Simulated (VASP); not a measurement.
# GdN (Fm-3m) in VASP: further runs

GdN is run at these levels: r2SCAN; tasks: single point.

Everything below comes from runs of VASP 6.6.1. Logs are shortened: lines on timing, memory, paths and dates and some standing lists are left out, and cuts for length are marked.

### Step 1. The cell of the first run

It takes space group Fm-3m (No. 225, cubic). Conventional cell: a = 4.973 Å, b = 4.973 Å, c = 4.973 Å, α = 90.00°, β = 90.00°, γ = 90.00°. Within 3.3 Å of Gd (site symmetry m-3m) lie 6 N at 2.49 Å. Within 3.3 Å of N (site symmetry m-3m) lie 6 Gd at 2.49 Å.

### Step 2. Single point, r2SCAN, collinear spin, ferromagnetic start

POSCAR

```
GdN
1.0
    0.0000000000      2.4865793985     -2.4865793985
    0.0000000000      2.4865793985      2.4865793985
    4.9731587970      0.0000000000      0.0000000000
Gd N
2 2
Direct
    0.0000000000      0.0000000000      0.0000000000
    0.5000000000      0.5000000000      0.5000000000
    0.0000000000      1.0000000000      0.5000000000
    0.5000000000      1.5000000000      1.0000000000
```

INCAR.step1

```
ALGO     = Normal         # electronic algorithm
EDIFF    = 1E-4           # SCF threshold, eV
ENCUT    = 520            # plane-wave cutoff, eV
GGA      = PE             # functional
ISMEAR   = 0              # smearing method
ISPIN    = 2              # spin polarisation
LASPH    = T              # aspherical terms in the spheres
LCHARG   = F              # write CHGCAR
LMAXMIX  = 6              # l up to which the mixer works
LREAL    = F              # projectors in reciprocal space
LWAVE    = T              # write WAVECAR
MAGMOM   = 7 7 0 0        # initial moments
NBANDS   = 35             # bands
NELM     = 150            # most SCF steps
PREC     = Accurate       # precision mode
SIGMA    = 0.05           # smearing width, eV
```

INCAR.step2

```
ALGO     = Normal         # electronic algorithm
EDIFF    = 1E-6           # SCF threshold, eV
ENCUT    = 520            # plane-wave cutoff, eV
ISIF     = 2              # what is computed and relaxed
ISMEAR   = 0              # smearing method
ISPIN    = 2              # spin polarisation
ISTART   = 1            
LASPH    = T              # aspherical terms in the spheres
LCHARG   = F              # write CHGCAR
LMAXMIX  = 6              # l up to which the mixer works
LMIXTAU  = T            
LORBIT   = 11             # projections on sites
LREAL    = F              # projectors in reciprocal space
LWAVE    = F              # write WAVECAR
MAGMOM   = 7 7 0 0        # initial moments
METAGGA  = R2SCAN         # meta-GGA
NBANDS   = 35             # bands
NELM     = 150            # most SCF steps
PREC     = Accurate       # precision mode
SIGMA    = 0.05           # smearing width, eV
```

KPOINTS

```
k-points
0
Gamma
  8 8 6
```

Potentials or basis: VASP PAW PBE potentials, release 64 (Gd, N).

On the command line:

```
> cat potpaw_PBE.64/Gd/POTCAR potpaw_PBE.64/N/POTCAR > POTCAR
> cp INCAR.step1 INCAR
> mpirun -np 1 vasp_std > vasp.out
> cp INCAR.step2 INCAR
> mpirun -np 1 vasp_std > vasp.out
```

OUTCAR:

```text
EDIFF = 1E-6
   ENCUT = 520
   ISIF = 2
   ISMEAR = 0
   ISPIN = 2
   ISTART = 1
   LASPH = T
   LORBIT = 11
   LREAL = F
   METAGGA = R2SCAN
   NELM = 150
   PREC = Accurate

 ion  position               nearest neighbor table
   1  0.000  0.000  0.000-   3 2.49   4 2.49   3 2.49   4 2.49   4 2.49   4 2.49   2 3.52   2 3.52
                             2 3.52   2 3.52   2 3.52   2 3.52   2 3.52   2 3.52
   2  0.500  0.500  0.500-   3 2.49   4 2.49   4 2.49   3 2.49   3 2.49   3 2.49   1 3.52   1 3.52
                             1 3.52   1 3.52   1 3.52   1 3.52   1 3.52   1 3.52
   3  0.000  0.000  0.500-   1 2.49   2 2.49   1 2.49   2 2.49   2 2.49   2 2.49
   4  0.500  0.500  0.000-   1 2.49   2 2.49   2 2.49   1 2.49   1 2.49   1 2.49

  LATTYP: Found a simple tetragonal cell.
 ALAT       =     3.5165543093
 C/A-ratio  =     1.4142135624

  Lattice vectors:

 A1 = (   0.0000000000,   2.4865793985,  -2.4865793985)
 A2 = (   0.0000000000,   2.4865793985,   2.4865793985)
 A3 = (   4.9731587970,   0.0000000000,   0.0000000000)

Analysis of symmetry for initial positions (statically):
=====================================================================
 Subroutine PRICEL returns following result:

  LATTYP: Found a face centered cubic cell.
 ALAT       =     4.9731587970
[... 12 lines left out ...]
 Subroutine GETGRP returns: Found 16 space group operations
 (whereof 16 operations were pure point group operations)
 out of a pool of 16 trial point group operations.

The static configuration has the point symmetry D_4h.

Analysis of symmetry for dynamics (positions and initial velocities):
=====================================================================
 Subroutine PRICEL returns following result:

  LATTYP: Found a face centered cubic cell.
 ALAT       =     4.9731587970
[... 12 lines left out ...]
 Subroutine GETGRP returns: Found 16 space group operations
 (whereof 16 operations were pure point group operations)
 out of a pool of 16 trial point group operations.

The dynamic configuration has the point symmetry D_4h.

Analysis of structural, dynamic, and magnetic symmetry:
=====================================================================
 Subroutine PRICEL returns following result:

  LATTYP: Found a face centered cubic cell.
 ALAT       =     4.9731587970
[... 12 lines left out ...]
 Subroutine GETGRP returns: Found 16 space group operations
 (whereof 16 operations were pure point group operations)
 out of a pool of 16 trial point group operations.

The overall configuration has the point symmetry D_4h.

 Subroutine INISYM returns: Found 16 space group operations
 (whereof 16 operations are pure point group operations),
 and found     2 'primitive' translations

----------------------------------------------------------------------------------------

                                     Primitive cell

  volume of cell :      30.7494

  direct lattice vectors                    reciprocal lattice vectors
    -2.486579399 -2.486579398  0.000000000    -0.201079443 -0.201079443  0.201079443
    -2.486579399  0.000000000 -2.486579398    -0.201079443  0.201079443 -0.201079443
    -0.000000000 -2.486579398 -2.486579398     0.201079443 -0.201079443 -0.201079443

  length of vectors
     3.516554309  3.516554309  3.516554309     0.348279811  0.348279811  0.348279811

  position of ions in fractional coordinates (direct lattice)
     0.000000000  0.000000000  0.000000000
     0.500000000  0.500000000  0.500000000

  ion indices of the primitive-cell ions
   primitive index   ion index
                 1           1
                 2           3

----------------------------------------------------------------------------------------

 KPOINTS: k-points

Automatic generation of k-mesh.
 Grid dimensions read from file:
 generate k-points for:    8    8    6

 Generating k-lattice:

  Cartesian coordinates                     Fractional coordinates (reciprocal lattice)
     0.000000000  0.025134930 -0.025134930     0.125000000  0.000000000  0.000000000
     0.000000000  0.025134930  0.025134930     0.000000000  0.125000000  0.000000000
     0.033513240  0.000000000  0.000000000     0.000000000  0.000000000  0.166666667

  Length of vectors
     0.035546159  0.035546159  0.033513240

  Shift w.r.t. Gamma in fractional coordinates (k-lattice)
     0.000000000  0.000000000  0.000000000

 Subroutine IBZKPT returns following result:
 ===========================================

 Found     60 irreducible k-points:

 Following reciprocal coordinates:
            Coordinates               Weight
  0.000000  0.000000  0.000000      1.000000
  0.125000  0.000000  0.000000      4.000000
  0.250000  0.000000  0.000000      4.000000
  0.375000  0.000000  0.000000      4.000000
  0.500000  0.000000  0.000000      2.000000
  0.125000  0.125000  0.000000      4.000000
[... 16 lines left out ...]
  0.375000  0.125000  0.166667     16.000000
  0.500000  0.125000  0.166667      8.000000
 [... further k-points ...]
   k-points           NKPTS =     60   k-points in BZ     NKDIM =     60   number of bands    NBANDS=     35
   number of dos      NEDOS =    301   number of ions     NIONS =      4
   total plane-waves  NPLWV =  31360
   dimension x,y,z NGX =    28 NGY =   28 NGZ =   40
   dimension x,y,z NGXF=    56 NGYF=   56 NGZF=   80
   ions per type =               2   2
   NGX,Y,Z   is equivalent  to a cutoff of  13.24, 13.24, 13.37 a.u.
   NGXF,Y,Z  is equivalent  to a cutoff of  26.47, 26.47, 26.74 a.u.
 SYSTEM =  unknown system
   PREC   = accura    normal or accurate (medium, high low for compatibility)
   ISTART =      1    job   : 0-new  1-cont  2-samecut
   ICHARG =      0    charge: 1-file 2-atom 10-const
   ISPIN  =      2    spin polarized calculation?
   LNONCOLLINEAR =      F non collinear calculations
   LSORBIT =      F    spin-orbit coupling
   LASPH  =      T    aspherical Exc in radial PAW
   ENCUT  =  520.0 eV  38.22 Ry    6.18 a.u.   6.54  6.54  9.25*2*pi/ulx,y,z
   NELM   =    150;   NELMIN=  2; NELMDL=  0     # of ELM steps
   EDIFF  = 0.1E-05   stopping-criterion for ELM
   LREAL  =      F    real-space projection
   EDIFFG = 0.1E-04   stopping-criterion for IOM
   NSW    =      0    number of steps for IOM
   IBRION =     -1    ionic relax: 0-MD 1-quasi-New 2-CG
   NFREE  =      0    steps in history (QN), initial steepest desc. (CG)
   ISIF   =      2    stress and relaxation
   ISYM   =      2    0-nonsym 1-usesym 2-fastsym
   POTIM  = 0.5000    time-step for ionic-motion
   TEBEG  =    0.0;   TEEND  =   0.0 temperature during run
   PSTRESS=    0.0 pullay stress
   NELECT =      46.0000    total number of electrons
   NUPDOWN=      -1.0000    fix difference up-down
   EMIN   =  10.00;   EMAX   =-10.00  energy-range for DOS
   EFERMI =   0.00;   METHOD = LEGACY
   ISMEAR =     0;   SIGMA  =   0.05  broadening in eV -4-tet -1-fermi 0-gaus
   EFERMI_NEDOS =   21; number of points for ismear=-14 and -15
   IALGO  =     38    algorithm
   IMIX   =      4    mixing-type and parameters
     AMIX     =   0.40;   BMIX     =  1.00
     AMIX_MAG =   1.60;   BMIX_MAG =  1.00
  volume/ion in A,a.u.               =      15.37       103.75
  Fermi-wavevector in a.u.,A,eV,Ry     =   1.486067  2.808260 30.047048  2.208396
  Thomas-Fermi vector in A             =   2.599400
   LORBIT       =     11    0 simple, 1 ext, 2 COOP (PROOUT), +10 PAW based schemes
   METAGGA = R2SCAN    functional components
   LHFCALC =     F    Hartree Fock is set to
   AEXX    =    0.0000 exact exchange contribution
   IVDW    =     0    specifies the selected vdW correction
   LEPSILON=     F    determine dielectric tensor
   LRPA    =     F    only Hartree local field effects (RPA)
 spin polarized calculation
 Gauss-broadening in eV      SIGMA  =   0.05
  energy-cutoff  :      520.00
  volume of cell :       61.50
 maximum number of plane-waves:      1696
 NGX is ok and might be reduce to    28

 number of electron      45.9999994 magnetization      13.9999986

 Free energy of the ion-electron system (eV)
  ---------------------------------------------------
  ext. energy  EPLUGINS =         0.00000000
  ---------------------------------------------------
  free energy    TOTEN  =      -107.71237372 eV

  energy without entropy =     -107.71213509  energy(sigma->0) =     -107.71225440

 E-fermi :   3.8971     XC(G=0): -12.2885

 val. band max:        3.8386934380   @ k =   0.1250   0.0000   0.0000
 cond. band min:       3.8997386744   @ k =   0.0000   0.0000   0.1667
 fundamental gap:      0.0610452364
 Fermi energy:         3.8970741233

 spin component 1

 k-point     1 :       0.0000    0.0000    0.0000
  band No.  band energies     occupation
      1     -41.5605      1.00000
      2     -41.4362      1.00000
      3     -18.7475      1.00000
      4     -18.2126      1.00000
      5     -18.2126      1.00000
      6     -17.8725      1.00000
[... 901 lines left out ...]
     34       9.7501      0.00000
     35      10.1700      0.00000

 [... further k-points ...]

 spin component 2

 k-point     1 :       0.0000    0.0000    0.0000
  band No.  band energies     occupation
      1     -37.8610      1.00000
      2     -37.6882      1.00000
      3     -16.3874      1.00000
      4     -15.6961      1.00000
      5     -15.6961      1.00000
      6     -15.2555      1.00000
[... 901 lines left out ...]
     34      10.6683      0.00000
     35      11.4505      0.00000

 [... further k-points ...]

------------------------ aborting loop because EDIFF is reached ----------------------------------------

  FORCE on cell =-STRESS in cart. coord.  units (eV):
  Direction    XX          YY          ZZ          XY          YZ          ZX
  --------------------------------------------------------------------------------------
  -------------------------------------------------------------------------------------
  Total       -0.0104552     -0.0007511     -0.0007511      0.0000000      0.0000000      0.0000000
  in kB       -0.2723795     -0.0195680     -0.0195680      0.0000000      0.0000000      0.0000000
  external PRESSURE =      -0.1038385 kB  Pullay stress =       0.0000000 kB

 VOLUME and BASIS-vectors are now :
 -----------------------------------------------------------------------------
  energy-cutoff  :      520.00
  volume of cell :       61.50
      direct lattice vectors                 reciprocal lattice vectors
     0.000000000  2.486579398 -2.486579398     0.000000000  0.201079443 -0.201079443
     0.000000000  2.486579398  2.486579398     0.000000000  0.201079443  0.201079443
     4.973158797  0.000000000  0.000000000     0.201079443  0.000000000  0.000000000

 POSITION                                       TOTAL-FORCE (eV/Angst)
 -----------------------------------------------------------------------------------
      0.00000      0.00000      0.00000         0.000000      0.000000      0.000000
      2.48658      2.48658      0.00000        -0.000000     -0.000000     -0.000000
      2.48658      0.00000      0.00000         0.000000     -0.000000     -0.000000
      0.00000      2.48658      0.00000         0.000000      0.000000      0.000000
 -----------------------------------------------------------------------------------
    total drift:                                0.000000      0.000000      0.000000

  FREE ENERGIE OF THE ION-ELECTRON SYSTEM (eV)
  ---------------------------------------------------
  free  energy   TOTEN  =      -107.7123737183 eV

  energy  without entropy=     -107.7121350897  energy(sigma->0) =     -107.71225440

 total charge

# of ion       s       p       d       f       tot
--------------------------------------------------
    1        2.039   5.694   0.519   6.985  15.237
    2        2.039   5.694   0.519   6.985  15.237
    3        1.254   2.421   0.000   0.000   3.675
    4        1.254   2.421   0.000   0.000   3.675
--------------------------------------------------
tot          6.586  16.229   1.039  13.969  37.822

 magnetization (x)

# of ion       s       p       d       f       tot
--------------------------------------------------
    1       -0.011  -0.130   0.086   6.846   6.791
    2       -0.011  -0.130   0.086   6.846   6.791
    3       -0.011  -0.110   0.000   0.000  -0.121
    4       -0.011  -0.110   0.000   0.000  -0.121
--------------------------------------------------
tot         -0.043  -0.481   0.172  13.693  13.340
```

Run time: 54 min. Hardware: 1 thread of Intel Xeon 8259CL, shared host; peak memory 0.36 GiB.

What came out:

```yaml
Free_energy: -107.7124 eV
Pressure: 0.0 GPa
Band_gap_on_the_k_mesh: zero (filled and empty bands overlap)
Net_moment: 14.00 μB per cell
Site_moments: Gd +6.79; N -0.12 μB
Valence_electrons_inside_the_program's_atomic_spheres: Gd 15.24; N 3.67
```

Levels at points of the mesh, in eV from the Fermi level:
Spin up:
```csv
k point,band 26,band 27,band 28,band 29,band 30,band 31,band 32,band 33,band 34,band 35
"(0.00, 0.00, 0.00)",-0.28,-0.27,-0.27,0.20,0.20,0.20,2.71,2.71,2.71,3.78
"(0.50, 0.00, 0.00)",-3.26,-2.34,-2.34,-1.60,-1.60,4.32,4.32,4.97,4.98,5.52
"(0.50, 0.50, 0.00)",-1.56,-0.28,-0.28,-0.27,-0.27,-0.26,-0.26,6.74,6.95,6.95
"(0.00, 0.00, 0.50)",-2.71,-0.43,-0.43,-0.43,-0.43,0.94,0.94,5.27,5.27,5.73
"(0.50, 0.00, 0.50)",-3.70,-2.72,-2.72,-2.72,-2.72,5.51,5.51,6.16,6.16,6.16
"(0.50, 0.50, 0.50)",-2.26,-1.68,-1.68,-1.68,-1.68,3.84,3.84,3.84,3.84,7.13
```
Spin down:
```tsv
k point	band 13	band 14	band 15	band 16	band 17	band 18	band 19	band 20
(0.00, 0.00, 0.00)	-0.88	-0.88	-0.84	-0.84	0.51	2.83	3.21	3.28
(0.50, 0.00, 0.00)	-2.44	-2.44	-1.50	-1.50	2.80	2.80	3.14	3.14
(0.50, 0.50, 0.00)	-0.84	-0.84	-0.84	-0.84	0.51	0.51	3.21	3.21
(0.00, 0.00, 0.50)	-1.04	-1.04	-1.04	-1.04	1.54	1.54	3.28	3.28
(0.50, 0.00, 0.50)	-2.64	-2.64	-2.64	-2.64	2.98	2.98	3.14	3.14
(0.50, 0.50, 0.50)	-1.39	-1.39	-1.39	-1.39	2.81	2.81	2.81	2.81
```

Caveat: the PAW data sets were made with another functional, which shifts forces and pressure a little; spin-orbit coupling is left out, which moves the levels of the heavy elements; semilocal functionals describe open f shells poorly, which spoils levels, moments and volumes. With open d or f shells a metallic result of r2SCAN can be an artefact of self-interaction; +U or a hybrid may open a gap.

[end of part 1 of 2]

The gap in the log of VASP goes by the Fermi energy; the results here count the filled bands.